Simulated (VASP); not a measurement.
# C in VASP: single point with LDA

Aim: the single point of C with LDA.

Everything below comes from runs of VASP 6.6.1. Logs are shortened: lines on timing, memory, paths and dates and some standing lists are left out, and cuts for length are marked.

### Step 1. The cell of the first run

The cell holds a slab with vacuum, 6 atoms: a = 4.268 Å, b = 4.268 Å, c = 20.000 Å, α = 90.00°, β = 90.00°, γ = 120.00°.

### Step 2. Single point, LDA

Contents of INCAR:

```
SYSTEM = C
ALGO = Normal
EDIFF = 1E-6
ENCUT = 520
GGA_COMPAT = .FALSE.
ISIF = 2
ISMEAR = 0
LASPH = .TRUE.
LCHARG = .FALSE.
LREAL = .FALSE.
LWAVE = .FALSE.
NBANDS = 21
NELM = 120
NELMDL = -8
PREC = Accurate
SIGMA = 0.05
```

Contents of KPOINTS:

```
k-points
0
G
  7 7 1
  0 0 0
```

Contents of POSCAR:

```
C
1.0
    3.6960000000     -2.1338865949      0.0000000000
    0.0000000000      4.2677731898      0.0000000000
    0.0000000000      0.0000000000     20.0000000000
C
6
Direct
    0.0000000000      0.0000000000      0.3000000000
    0.3333333333      0.3333333333      0.3000000000
    0.6666666667      0.3333333333      0.3000000000
    0.0000000000      0.6666666667      0.3000000000
    0.3333333333      0.6666666667      0.3000000000
    0.6666666667      0.0000000000      0.3000000000
```

Potentials or basis: VASP PAW LDA potentials, release 64 (C).

Launch:

```
> cat potpaw_LDA.64/C/POTCAR > POTCAR
> mpirun -np 1 vasp_std > vasp.out
```

OUTCAR:

```text
SYSTEM = C
   EDIFF = 1E-6
   ENCUT = 520
   ISIF = 2
   ISMEAR = 0
   LASPH = .TRUE.
   LREAL = .FALSE.
   NELM = 120
   NELMDL = -8
   PREC = Accurate

 ion  position               nearest neighbor table
   1  0.000  0.000  0.300-   4 1.42   2 1.42   6 1.42
   2  0.333  0.333  0.300-   1 1.42   5 1.42   3 1.42
   3  0.667  0.333  0.300-   6 1.42   4 1.42   2 1.42
   4  0.000  0.667  0.300-   1 1.42   5 1.42   3 1.42
   5  0.333  0.667  0.300-   4 1.42   6 1.42   2 1.42
   6  0.667  0.000  0.300-   3 1.42   1 1.42   5 1.42

  LATTYP: Found a hexagonal cell.
 ALAT       =     4.2677731898
 C/A-ratio  =     4.6862846525

  Lattice vectors:

 A1 = (   3.6960000000,  -2.1338865949,   0.0000000000)
 A2 = (   0.0000000000,   4.2677731898,   0.0000000000)
 A3 = (   0.0000000000,   0.0000000000,  20.0000000000)

Analysis of symmetry for initial positions (statically):
=====================================================================
 Subroutine PRICEL returns following result:

  LATTYP: Found a hexagonal cell.
 ALAT       =     2.4639999998
 C/A-ratio  =     8.1168831177

  Lattice vectors:

 A1 = (  -2.4639999998,  -0.0000000004,   0.0000000000)
 A2 = (   1.2319999999,  -2.1338865947,   0.0000000000)
 A3 = (   0.0000000000,   0.0000000000,  20.0000000000)

   3 primitive cells build up your supercell.

 Routine SETGRP: Setting up the symmetry group for a
 hexagonal supercell.

 Subroutine GETGRP returns: Found 24 space group operations
 (whereof  6 operations were pure point group operations)
 out of a pool of 24 trial point group operations.

The static configuration has the point symmetry C_3v.
 The point group associated with its full space group is D_6h.

Analysis of symmetry for dynamics (positions and initial velocities):
=====================================================================
 Subroutine PRICEL returns following result:

  LATTYP: Found a hexagonal cell.
 ALAT       =     2.4639999998
 C/A-ratio  =     8.1168831177

  Lattice vectors:

 A1 = (  -2.4639999998,  -0.0000000004,   0.0000000000)
 A2 = (   1.2319999999,  -2.1338865947,   0.0000000000)
 A3 = (   0.0000000000,   0.0000000000,  20.0000000000)

   3 primitive cells build up your supercell.

 Routine SETGRP: Setting up the symmetry group for a
 hexagonal supercell.

 Subroutine GETGRP returns: Found 24 space group operations
 (whereof  6 operations were pure point group operations)
 out of a pool of 24 trial point group operations.

The dynamic configuration has the point symmetry C_3v.
 The point group associated with its full space group is D_6h.

 Subroutine INISYM returns: Found 24 space group operations
 (whereof  6 operations are pure point group operations),
 and found     3 'primitive' translations

----------------------------------------------------------------------------------------

                                     Primitive cell

  volume of cell :     105.1579

  direct lattice vectors                    reciprocal lattice vectors
    -2.464000000 -0.000000000  0.000000000    -0.405844156 -0.234314233  0.000000000
     1.232000000 -2.133886595  0.000000000     0.000000000 -0.468628465  0.000000000
     0.000000000  0.000000000 20.000000000     0.000000000  0.000000000  0.050000000

  length of vectors
     2.464000000  2.464000000 20.000000000     0.468628465  0.468628465  0.050000000

  position of ions in fractional coordinates (direct lattice)
     0.000000000  0.000000000  0.300000000
     0.333333333  0.666666667  0.300000000

  ion indices of the primitive-cell ions
   primitive index   ion index
                 1           1
                 2           6

----------------------------------------------------------------------------------------

 KPOINTS: k-points

Automatic generation of k-mesh.
 Grid dimensions read from file:
 generate k-points for:    7    7    1

 Generating k-lattice:

  Cartesian coordinates                     Fractional coordinates (reciprocal lattice)
     0.038651824  0.000000000  0.000000000     0.142857143  0.000000000  0.000000000
     0.019325912  0.033473462  0.000000000     0.000000000  0.142857143  0.000000000
     0.000000000  0.000000000  0.050000000     0.000000000  0.000000000  1.000000000

  Length of vectors
     0.038651824  0.038651824  0.050000000

  Shift w.r.t. Gamma in fractional coordinates (k-lattice)
     0.000000000  0.000000000  0.000000000

 Subroutine IBZKPT returns following result:
 ===========================================

 Found      8 irreducible k-points:

 Following reciprocal coordinates:
            Coordinates               Weight
  0.000000  0.000000  0.000000      1.000000
  0.142857  0.000000  0.000000      6.000000
  0.285714  0.000000  0.000000      6.000000
  0.428571  0.000000  0.000000      6.000000
  0.142857  0.142857  0.000000      6.000000
  0.285714  0.142857  0.000000     12.000000
  0.428571  0.142857  0.000000      6.000000
  0.285714  0.285714  0.000000      6.000000
   k-points           NKPTS =      8   k-points in BZ     NKDIM =      8   number of bands    NBANDS=     21
   number of dos      NEDOS =    301   number of ions     NIONS =      6
   total plane-waves  NPLWV = 153600
   dimension x,y,z NGX =    32 NGY =   32 NGZ =  150
   dimension x,y,z NGXF=    64 NGYF=   64 NGZF=  300
   ions per type =               6
   NGX,Y,Z   is equivalent  to a cutoff of  12.47, 12.47, 12.47 a.u.
   NGXF,Y,Z  is equivalent  to a cutoff of  24.93, 24.93, 24.94 a.u.
 SYSTEM =  C
   PREC   = accura    normal or accurate (medium, high low for compatibility)
   ISTART =      0    job   : 0-new  1-cont  2-samecut
   ICHARG =      2    charge: 1-file 2-atom 10-const
   ISPIN  =      1    spin polarized calculation?
   LNONCOLLINEAR =      F non collinear calculations
   LSORBIT =      F    spin-orbit coupling
   LASPH  =      T    aspherical Exc in radial PAW
   ENCUT  =  520.0 eV  38.22 Ry    6.18 a.u.   7.94  7.94 37.19*2*pi/ulx,y,z
   NELM   =    120;   NELMIN=  2; NELMDL= -8     # of ELM steps
   EDIFF  = 0.1E-05   stopping-criterion for ELM
   LREAL  =      F    real-space projection
   EDIFFG = 0.1E-04   stopping-criterion for IOM
   NSW    =      0    number of steps for IOM
   IBRION =     -1    ionic relax: 0-MD 1-quasi-New 2-CG
   NFREE  =      0    steps in history (QN), initial steepest desc. (CG)
   ISIF   =      2    stress and relaxation
   ISYM   =      2    0-nonsym 1-usesym 2-fastsym
   POTIM  = 0.5000    time-step for ionic-motion
   TEBEG  =    0.0;   TEEND  =   0.0 temperature during run
   PSTRESS=    0.0 pullay stress
   NELECT =      24.0000    total number of electrons
   NUPDOWN=      -1.0000    fix difference up-down
   EMIN   =  10.00;   EMAX   =-10.00  energy-range for DOS
   EFERMI =   0.00;   METHOD = LEGACY
   ISMEAR =     0;   SIGMA  =   0.05  broadening in eV -4-tet -1-fermi 0-gaus
   EFERMI_NEDOS =   21; number of points for ismear=-14 and -15
   IALGO  =     38    algorithm
   IMIX   =      4    mixing-type and parameters
     AMIX     =   0.40;   BMIX     =  1.00
     AMIX_MAG =   1.60;   BMIX_MAG =  1.00
  volume/ion in A,a.u.               =      52.58       354.82
  Fermi-wavevector in a.u.,A,eV,Ry     =   0.693677  1.310860  6.546963  0.481188
  Thomas-Fermi vector in A             =   1.775958
   LORBIT       =      0    0 simple, 1 ext, 2 COOP (PROOUT), +10 PAW based schemes
   GGA     = CA    functional components
   LHFCALC =     F    Hartree Fock is set to
   AEXX    =    0.0000 exact exchange contribution
   IVDW    =     0    specifies the selected vdW correction
   LEPSILON=     F    determine dielectric tensor
   LRPA    =     F    only Hartree local field effects (RPA)
 non-spin polarized calculation
 Gauss-broadening in eV      SIGMA  =   0.05
  energy-cutoff  :      520.00
  volume of cell :      315.47
 maximum number of plane-waves:      8528
 NGX is ok and might be reduce to    32

 number of electron      24.0000000 magnetization

 Free energy of the ion-electron system (eV)
  ---------------------------------------------------
  ext. energy  EPLUGINS =         0.00000000
  ---------------------------------------------------
  free energy    TOTEN  =       -60.48830219 eV

  energy without entropy =      -60.48599938  energy(sigma->0) =      -60.48715079

 E-fermi :  -3.0051     XC(G=0):  -2.2095

 val. band max:       -3.0050938619   @ k =   0.0000   0.0000   0.0000
 cond. band min:      -3.0050936327   @ k =   0.0000   0.0000   0.0000
 fundamental gap:      0.0000002291
 Fermi energy:        -3.0050938409

 k-point     1 :       0.0000    0.0000    0.0000
  band No.  band energies     occupation
      1     -22.3232      2.00000
      2     -15.3969      2.00000
      3     -15.3969      2.00000
      4     -15.3969      2.00000
      5     -15.3969      2.00000
      6     -13.6114      2.00000
[... 13 lines left out ...]
     20       4.6985      0.00000
     21       5.3169      0.00000

 k-point     2 :       0.1429    0.0000    0.0000
  band No.  band energies     occupation
      1     -22.1632      2.00000
      2     -16.8531      2.00000
      3     -16.2016      2.00000
      4     -15.3874      2.00000
      5     -14.3327      2.00000
      6     -12.8920      2.00000
[... 13 lines left out ...]
     20       4.9176      0.00000
     21       5.3489      0.00000

 k-point     3 :       0.2857    0.0000    0.0000
  band No.  band energies     occupation
      1     -21.6851      2.00000
      2     -18.4348      2.00000
      3     -16.7405      2.00000
      4     -15.8605      2.00000
      5     -13.0223      2.00000
      6     -11.6251      2.00000
[... 13 lines left out ...]
     20       5.5727      0.00000
     21       5.7213      0.00000
[... 73 lines left out ...]
 k-point     7 :       0.4286    0.1429    0.0000
  band No.  band energies     occupation
      1     -20.2679      2.00000
      2     -20.2679      2.00000
      3     -18.1363      2.00000
      4     -14.8996      2.00000
      5     -11.2600      2.00000
      6     -11.2600      2.00000
[... 13 lines left out ...]
     20       4.6140      0.00000
     21       4.6140      0.00000

 k-point     8 :       0.2857    0.2857    0.0000
  band No.  band energies     occupation
      1     -20.4235      2.00000
      2     -19.3395      2.00000
      3     -19.3395      2.00000
      4     -13.1208      2.00000
      5     -13.1208      2.00000
      6     -11.2853      2.00000
[... 13 lines left out ...]
     20       4.4731      0.00000
     21       4.9355      0.00000

------------------------ aborting loop because EDIFF is reached ----------------------------------------

  FORCE on cell =-STRESS in cart. coord.  units (eV):
  Direction    XX          YY          ZZ          XY          YZ          ZX
  --------------------------------------------------------------------------------------
  -------------------------------------------------------------------------------------
  Total       -2.8165389     -2.8165389     -0.0410542     -0.0000000      0.0000000     -0.0000000
  in kB      -14.3041827    -14.3041827     -0.2084997     -0.0000000      0.0000000     -0.0000000
  external PRESSURE =      -9.6056217 kB  Pullay stress =       0.0000000 kB

 VOLUME and BASIS-vectors are now :
 -----------------------------------------------------------------------------
  energy-cutoff  :      520.00
  volume of cell :      315.47
      direct lattice vectors                 reciprocal lattice vectors
     3.696000000 -2.133886595  0.000000000     0.270562771  0.000000000  0.000000000
     0.000000000  4.267773190  0.000000000     0.135281385  0.234314233  0.000000000
     0.000000000  0.000000000 20.000000000     0.000000000  0.000000000  0.050000000

 POSITION                                       TOTAL-FORCE (eV/Angst)
 -----------------------------------------------------------------------------------
      0.00000      0.00000      6.00000         0.000000      0.000000      0.000000
      1.23200      0.71130      6.00000        -0.000000      0.000000     -0.000000
      2.46400     -0.00000      6.00000         0.000000     -0.000000     -0.000000
      0.00000      2.84518      6.00000        -0.000000      0.000000      0.000000
      1.23200      2.13389      6.00000         0.000000     -0.000000      0.000000
      2.46400     -1.42259      6.00000         0.000000     -0.000000      0.000000
 -----------------------------------------------------------------------------------
    total drift:                                0.000000      0.000000      0.000000

  FREE ENERGIE OF THE ION-ELECTRON SYSTEM (eV)
  ---------------------------------------------------
  free  energy   TOTEN  =       -60.4883021945 eV

  energy  without entropy=      -60.4859993799  energy(sigma->0) =      -60.48715079
```

Wall time 2 min (1 thread of Intel Xeon 8481C, shared host); peak memory 0.29 GiB.

What came out:

```
Free energy            : -60.4883 eV
Band gap on the k mesh : zero (filled and empty bands touch)
```

Caveat: there is no dipole correction, which matters where the two faces differ.
